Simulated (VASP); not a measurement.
# BaRhS2 (P1) in VASP: single point with PBE

Aim: the single point of BaRhS2 with PBE.

Everything below comes from runs of VASP 6.6.1. Logs are shortened: lines on timing, memory, paths and dates and some standing lists are left out, and cuts for length are marked.

**1. The cell of the first run**

The typed cell holds 8 atoms: a = 4.436 Å, b = 4.404 Å, c = 9.137 Å, α = 88.43°, β = 89.69°, γ = 88.83°.

**2. Single point, PBE**

File POSCAR:

```
BaRhS2
1.0
    4.4361160000      0.0449390000      0.0117550000
    0.0449390000      4.4038360000      0.0612380000
    0.0235970000      0.1229320000      9.1358730000
S Ba Rh
4 2 2
Direct
    0.7430260000      0.2514880000      0.4965640000
    0.2529020000      0.7519080000      0.5001840000
    0.2443940000      0.2581160000      0.1540400000
    0.7411710000      0.7482930000      0.8464250000
    0.2499440000      0.2578180000      0.8001530000
    0.7581290000      0.7526010000      0.1930920000
    0.2437690000      0.2462010000      0.4142140000
    0.7552290000      0.7548570000      0.5839880000
```

File INCAR.step1:

```
PREC = Accurate
ENCUT = 400
EDIFF = 1E-6
ISMEAR = -1
SIGMA = 0.1
LREAL = F
LASPH = T
NELM = 120
ALGO = Normal
ISIF = 2
LWAVE = F
LCHARG = T
LMAXMIX = 4
GGA = PE
NBANDS = 47
GGA_COMPAT = F
NEDOS = 2001
LORBIT = 11
```

File KPOINTS.step1:

```
Automatic mesh
0
Gamma
  4 4 2
  0 0 0.5
```

File INCAR.step2:

```
PREC = Accurate
ENCUT = 400
EDIFF = 1E-6
ISMEAR = -5
SIGMA = 0.1
LREAL = F
LASPH = T
NELM = 120
ALGO = Normal
ISIF = 2
LWAVE = F
LCHARG = F
LMAXMIX = 4
GGA = PE
LORBIT = 11
NBANDS = 47
NEDOS = 1001
ICHARG = 11
GGA_COMPAT = F
```

File KPOINTS.step2:

```
regular mesh
0
Gamma
  6 6 3
```

Potentials or basis: VASP PAW PBE potentials, release 64 (S, Ba_sv, Rh_pv).

Started as:

```
$ cat potpaw_PBE.64/S/POTCAR potpaw_PBE.64/Ba_sv/POTCAR potpaw_PBE.64/Rh_pv/POTCAR > POTCAR
$ cp INCAR.step1 INCAR
$ cp KPOINTS.step1 KPOINTS
$ mpirun -np 1 vasp_std > vasp.out
$ cp INCAR.step2 INCAR
$ cp KPOINTS.step2 KPOINTS
$ mpirun -np 1 vasp_std > vasp.out
```

OUTCAR:

```text
PREC = Accurate
   ENCUT = 400
   EDIFF = 1E-6
   ISMEAR = -5
   LREAL = F
   LASPH = T
   NELM = 120
   ISIF = 2
   GGA = PE
   LORBIT = 11
   ICHARG = 11

 ion  position               nearest neighbor table
   1  0.743  0.251  0.497-   8 2.31   7 2.34   7 2.34   8 2.38   6 3.50   5 3.52   5 3.58   6 3.58

   2  0.253  0.752  0.500-   7 2.29   8 2.33   8 2.36   7 2.38   5 3.45   6 3.57   5 3.58   6 3.58

   3  0.244  0.258  0.154-   7 2.38   6 3.06   6 3.14   6 3.17   6 3.21   5 3.23
   4  0.741  0.748  0.846-   8 2.40   5 3.12   5 3.13   5 3.14   6 3.17   5 3.23
   5  0.250  0.258  0.800-   4 3.12   4 3.13   4 3.14   4 3.23   3 3.23   2 3.45   1 3.52   7 3.53
                             2 3.58   1 3.58   8 3.62   8 3.69   8 3.72   8 3.76   6 4.72   6 4.73
   6  0.758  0.753  0.193-   3 3.06   3 3.14   3 3.17   4 3.17   3 3.21   1 3.50   2 3.57   8 3.57
                             2 3.58   1 3.58   7 3.65   7 3.73   7 3.74   7 3.76   5 4.72   5 4.73
   7  0.244  0.246  0.414-   2 2.29   1 2.34   1 2.34   3 2.38   2 2.38   5 3.53   6 3.65   6 3.73
                             6 3.74   6 3.76
   8  0.755  0.755  0.584-   1 2.31   2 2.33   2 2.36   1 2.38   4 2.40   6 3.57   5 3.62   5 3.69
                             5 3.72   5 3.76

  LATTYP: Found a triclinic cell.
 ALAT       =     4.4044910173
 B/A-ratio  =     2.2780663748
 C/A-ratio  =     1.0072353814
 COS(alpha) =     0.0040523441
 COS(beta)  =     0.0203674722
 COS(gamma) =     0.4140353134

  Lattice vectors:

 A1 = (  -0.0449390000,  -4.4038360000,  -0.0612380000)
 A2 = (  -0.0213420000,  -4.2809040000,   9.0746350000)
 A3 = (  -4.4361160000,  -0.0449390000,  -0.0117550000)

Analysis of symmetry for initial positions (statically):
=====================================================================
 Subroutine PRICEL returns:
 Original cell was already a primitive cell.

 Routine SETGRP: Setting up the symmetry group for a
 triclinic supercell.

 Subroutine GETGRP returns: Found  1 space group operations
 (whereof  1 operations were pure point group operations)
 out of a pool of  2 trial point group operations.

The static configuration has the point symmetry C_1 .

Analysis of symmetry for dynamics (positions and initial velocities):
=====================================================================
 Subroutine PRICEL returns:
 Original cell was already a primitive cell.

 Routine SETGRP: Setting up the symmetry group for a
 triclinic supercell.

 Subroutine GETGRP returns: Found  1 space group operations
 (whereof  1 operations were pure point group operations)
 out of a pool of  2 trial point group operations.

The dynamic configuration has the point symmetry C_1 .

 Subroutine INISYM returns: Found  1 space group operations
 (whereof  1 operations are pure point group operations),
 and found     1 'primitive' translations

----------------------------------------------------------------------------------------

                                     Primitive cell

  volume of cell :     178.4248

  direct lattice vectors                    reciprocal lattice vectors
     4.436116000  0.044939000  0.011755000     0.225447108 -0.002292910 -0.000551453
     0.044939000  4.403836000  0.061238000    -0.002292909  0.227140576 -0.003050474
     0.023597000  0.122932000  9.135873000    -0.000274710 -0.001519579  0.109479771

  length of vectors
     4.436359190  4.404491017  9.136730518     0.225459442  0.227172631  0.109490661

  position of ions in fractional coordinates (direct lattice)
     0.743026000  0.251488000  0.496564000
     0.252902000  0.751908000  0.500184000
     0.244394000  0.258116000  0.154040000
     0.741171000  0.748293000  0.846425000
     0.249944000  0.257818000  0.800153000
     0.758129000  0.752601000  0.193092000
     0.243769000  0.246201000  0.414214000
     0.755229000  0.754857000  0.583988000

  ion indices of the primitive-cell ions
   primitive index   ion index
                 1           1
                 2           2
                 3           3
                 4           4
                 5           5
                 6           6
                 7           7
                 8           8

----------------------------------------------------------------------------------------

 KPOINTS: regular mesh

Automatic generation of k-mesh.
 Grid dimensions read from file:
 generate k-points for:    6    6    3

 Generating k-lattice:

  Cartesian coordinates                     Fractional coordinates (reciprocal lattice)
     0.037574518 -0.000382152 -0.000091909     0.166666667 -0.000000000 -0.000000000
    -0.000382152  0.037856763 -0.000508412    -0.000000000  0.166666667  0.000000000
    -0.000091570 -0.000506526  0.036493257     0.000000000  0.000000000  0.333333333

  Length of vectors
     0.037576574  0.037862105  0.036496887

  Shift w.r.t. Gamma in fractional coordinates (k-lattice)
     0.000000000  0.000000000  0.000000000

 TETIRR: Found    324 inequivalent tetrahedra from      648

 Subroutine IBZKPT returns following result:
 ===========================================

 Found     56 irreducible k-points:

 Following reciprocal coordinates:
            Coordinates               Weight
  0.000000  0.000000  0.000000      1.000000
  0.166667 -0.000000  0.000000      2.000000
  0.333333 -0.000000 -0.000000      2.000000
  0.500000 -0.000000  0.000000      1.000000
 -0.000000  0.166667  0.000000      2.000000
  0.166667  0.166667  0.000000      2.000000
[... 16 lines left out ...]
  0.333333 -0.000000  0.333333      2.000000
  0.500000 -0.000000  0.333333      2.000000
 [... further k-points ...]
   k-points           NKPTS =     56   k-points in BZ     NKDIM =     56   number of bands    NBANDS=     47
   number of dos      NEDOS =   1001   number of ions     NIONS =      8
   total plane-waves  NPLWV =  54000
   dimension x,y,z NGX =    30 NGY =   30 NGZ =   60
   dimension x,y,z NGXF=    60 NGYF=   60 NGZF=  120
   ions per type =               4   2   2
   NGX,Y,Z   is equivalent  to a cutoff of  11.24, 11.32, 10.92 a.u.
   NGXF,Y,Z  is equivalent  to a cutoff of  22.48, 22.65, 21.83 a.u.
 SYSTEM =  unknown system
   PREC   = accura    normal or accurate (medium, high low for compatibility)
   ISTART =      0    job   : 0-new  1-cont  2-samecut
   ICHARG =     11    charge: 1-file 2-atom 10-const
   ISPIN  =      1    spin polarized calculation?
   LNONCOLLINEAR =      F non collinear calculations
   LSORBIT =      F    spin-orbit coupling
   LASPH  =      T    aspherical Exc in radial PAW
   ENCUT  =  400.0 eV  29.40 Ry    5.42 a.u.   7.23  7.18 14.90*2*pi/ulx,y,z
   NELM   =    120;   NELMIN=  2; NELMDL=  0     # of ELM steps
   EDIFF  = 0.1E-05   stopping-criterion for ELM
   LREAL  =      F    real-space projection
   EDIFFG = 0.1E-04   stopping-criterion for IOM
   NSW    =      0    number of steps for IOM
   IBRION =     -1    ionic relax: 0-MD 1-quasi-New 2-CG
   NFREE  =      0    steps in history (QN), initial steepest desc. (CG)
   ISIF   =      2    stress and relaxation
   ISYM   =      2    0-nonsym 1-usesym 2-fastsym
   POTIM  = 0.5000    time-step for ionic-motion
   TEBEG  =    0.0;   TEEND  =   0.0 temperature during run
   PSTRESS=    0.0 pullay stress
   NELECT =      74.0000    total number of electrons
   NUPDOWN=      -1.0000    fix difference up-down
   EMIN   =  10.00;   EMAX   =-10.00  energy-range for DOS
   EFERMI =   0.00;   METHOD = LEGACY
   ISMEAR =    -5;   SIGMA  =   0.10  broadening in eV -4-tet -1-fermi 0-gaus
   EFERMI_NEDOS =   21; number of points for ismear=-14 and -15
   IALGO  =     38    algorithm
   IMIX   =      4    mixing-type and parameters
     AMIX     =   0.40;   BMIX     =  1.00
     AMIX_MAG =   1.60;   BMIX_MAG =  1.00
  volume/ion in A,a.u.               =      22.30       150.51
  Fermi-wavevector in a.u.,A,eV,Ry     =   1.220863  2.307097 20.279577  1.490507
  Thomas-Fermi vector in A             =   2.356066
   LORBIT       =     11    0 simple, 1 ext, 2 COOP (PROOUT), +10 PAW based schemes
   GGA     = PE    functional components
   LHFCALC =     F    Hartree Fock is set to
   AEXX    =    0.0000 exact exchange contribution
   IVDW    =     0    specifies the selected vdW correction
   LEPSILON=     F    determine dielectric tensor
   LRPA    =     F    only Hartree local field effects (RPA)
 non-spin polarized calculation
 Fermi weights with tetrahedron method with Bloechl corrections
  energy-cutoff  :      400.00
  volume of cell :      178.42
 maximum number of plane-waves:      3261
 NGX is ok and might be reduce to    30

 number of electron      73.9999998 magnetization

 Free energy of the ion-electron system (eV)
  ---------------------------------------------------
  ext. energy  EPLUGINS =         0.00000000
  ---------------------------------------------------
  free energy    TOTEN  =       -43.83946288 eV

  energy without entropy =      -43.83946288  energy(sigma->0) =      -43.83946288

 E-fermi :   5.3229     XC(G=0): -10.1356

 val. band max:        5.3839055804   @ k =  -0.0000   0.3333   0.3333
 cond. band min:       5.2133899038   @ k =   0.1667   0.5000   0.3333
 fundamental gap:     -0.1705156766
 Fermi energy:         5.3228726284

 k-point     1 :       0.0000    0.0000    0.0000
  band No.  band energies     occupation
      1     -41.1773      2.00000
      2     -41.1523      2.00000
      3     -41.1497      2.00000
      4     -41.1227      2.00000
      5     -40.9692      2.00000
      6     -40.9355      2.00000
[... 39 lines left out ...]
     46       9.6141      0.00000
     47       9.6547      0.00000
[... 1148 lines left out ...]
     46      10.0328      0.00000
     47      10.5625      0.00000

 [... further k-points ...]

------------------------ aborting loop because EDIFF is reached ----------------------------------------

  FORCE on cell =-STRESS in cart. coord.  units (eV):
  Direction    XX          YY          ZZ          XY          YZ          ZX
  --------------------------------------------------------------------------------------
  -------------------------------------------------------------------------------------
  Total        4.5698649      4.7363018      5.1962782     -1.2518904     -1.1283654     -0.2193928
  in kB       41.0354022     42.5299330     46.6603214    -11.2414317    -10.1322311     -1.9700517
  external PRESSURE =      43.4085522 kB  Pullay stress =       0.0000000 kB

 VOLUME and BASIS-vectors are now :
 -----------------------------------------------------------------------------
  energy-cutoff  :      400.00
  volume of cell :      178.42
      direct lattice vectors                 reciprocal lattice vectors
     4.436116000  0.044939000  0.011755000     0.225447108 -0.002292910 -0.000551453
     0.044939000  4.403836000  0.061238000    -0.002292909  0.227140576 -0.003050474
     0.023597000  0.122932000  9.135873000    -0.000274710 -0.001519579  0.109479771

 POSITION                                       TOTAL-FORCE (eV/Angst)
 -----------------------------------------------------------------------------------
      3.31917      1.20195      4.56068         0.120999      0.255616      0.085958
      1.16750      3.38413      4.61864        -0.083001     -0.297313     -0.013385
      1.09939      1.16662      1.42597         0.177073     -0.044497     -0.481629
      3.34152      3.43272      7.78737         0.099420      0.045442      0.285937
      1.13925      1.24498      7.32882        -0.067539     -0.092164      0.104938
      3.40153      3.37214      1.81906        -0.226652      0.073341      0.041473
      1.10223      1.14610      3.80215         0.116215      0.363422     -0.498798
      3.39799      3.43000      5.39034        -0.136516     -0.303847      0.475506
 -----------------------------------------------------------------------------------
    total drift:                                0.001143     -0.000490      0.000008

  FREE ENERGIE OF THE ION-ELECTRON SYSTEM (eV)
  ---------------------------------------------------
  free  energy   TOTEN  =       -43.8394628784 eV

  energy  without entropy=      -43.8394628784  energy(sigma->0) =      -43.83946288

 total charge

# of ion       s       p       d       tot
------------------------------------------
    1        1.339   2.307   0.000   3.646
    2        1.339   2.307   0.000   3.646
    3        1.326   2.409   0.000   3.735
    4        1.326   2.412   0.000   3.737
    5        2.005   5.611   0.308   7.924
    6        2.005   5.612   0.309   7.927
    7        0.365   6.291   7.253  13.908
    8        0.361   6.287   7.259  13.907
--------------------------------------------------
tot         10.064  33.235  15.129  58.429
```

Wall time 6.5 min (1 thread of Intel Xeon (Emerald Rapids), shared host); peak memory 0.39 GiB.

What came out:

```yaml
Valence_electrons_inside_the_program's_atomic_spheres: S 3.65, 3.73, 3.74 (each value once); Ba 7.92, 7.93; Rh 13.91
```

Caveat: spin-orbit coupling is left out, which moves the levels of the heavy elements.
